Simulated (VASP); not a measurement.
Wanted: the native input for a VASP 6.6.1 run.

```
Task                   : single point
Functional             : PBE
Potentials or basis    : VASP PAW PBE potentials, release 64 (S, Mg, Se)
Cutoff                 : 600 eV
k mesh                 : 6 × 6 × 6
Occupations            : gaussian, width 0.01 eV
Spin                   : no spin polarisation
Dipole correction      : no
Further INCAR settings : ALGO = Normal; EDIFF = 1e-06; NBANDS = 21
```

The structure of Mg3Se2S lies in POSCAR:

```
Mg3Se2S
1.0
   -1.9059009776      1.9059009776      8.0735232539
    1.9059009776     -1.9059009776      8.0735232539
    1.9059009776      1.9059009776     -8.0735232539
S Mg Se
1 3 2
Direct
    0.0000000000      0.0000000000      0.0000000000
    0.8391890989      0.8391890989      0.0000000000
    0.1608109011      0.1608109011      0.0000000000
    0.5000000000      0.5000000000      0.0000000000
    0.3339442441      0.3339442441      0.0000000000
    0.6660557559      0.6660557559      0.0000000000
```

These files were run (other wordings do the same):

INCAR

```
SYSTEM = Mg3Se2S
PREC = Accurate
ENCUT = 600
EDIFF = 1E-6
ISMEAR = 0
SIGMA = 0.01
LREAL = .FALSE.
LASPH = .TRUE.
NELM = 120
ALGO = Normal
ISIF = 2
LWAVE = .FALSE.
LCHARG = .FALSE.
GGA = PE
NBANDS = 21
GGA_COMPAT = .FALSE.
```

KPOINTS

```
regular mesh
0
G
  6 6 6
  0 0 0
```

Potentials or basis: VASP PAW PBE potentials, release 64 (S, Mg, Se).

Run with:

```sh
$ cat potpaw_PBE.64/S/POTCAR potpaw_PBE.64/Mg/POTCAR potpaw_PBE.64/Se/POTCAR > POTCAR
$ mpirun -np 1 vasp_std > vasp.out
```

Results of the run:

| Item | Value |
| --- | --- |
| Pressure | 1.1 GPa |
| Largest force | 0.035 eV/Å |
| Band gap on the k mesh | 2.07 eV (least direct gap 2.46 eV) |

Run time: 8.9 min on 1 thread of Intel(R) Xeon(R) Processor (Emerald Rapids), with other jobs on the host, peak memory 0.68 GiB.
